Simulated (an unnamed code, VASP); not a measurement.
Pt: VASP beside the unnamed code

```xyz
1
Lattice="-1.3917 1.3917 1.9688 1.3917 -1.3917 1.9688 1.3917 1.3917 -1.9688" Properties=species:S:1:pos:R:3 pbc="T T T"
Pt    0.0000    0.0000    0.0000
```

Alike in both runs: functional r2SCAN; k mesh 8 × 8 × 8; occupations gaussian, width 0.1 eV; no spin polarisation.

The unnamed code relaxed the structure, and its values are those at the end. VASP's run is a single point on that final structure, the one shown.

```csv
,VASP,unnamed code
version,VASP 6.6.1,unnamed code
potentials or method,"VASP PAW PBE potentials, release 64 (Pt)","scalar-relativistic, plane waves, PAW"
plane-wave cutoff (eV),520,500
valence electrons in the cell,10,18
```

```csv
,VASP,unnamed code,unnamed code less VASP
gap on the k mesh at the Fermi level (eV),none,none,-
pressure (GPa),0.7,0.0,-0.68
```

VASP's potentials were made for PBE, not for r2SCAN. A gap of «none» marks a metal or a gap that the smearing closes. With one functional, cell and mesh, what is left measures potentials, basis and numerics. VASP's potentials hold 10 valence electrons a cell and the unnamed code's 18, so a difference there can come from the potentials and not from the codes.

The k mesh is coarse, so the values compare programs but aren't converged. Neither program's run includes spin-orbit coupling.
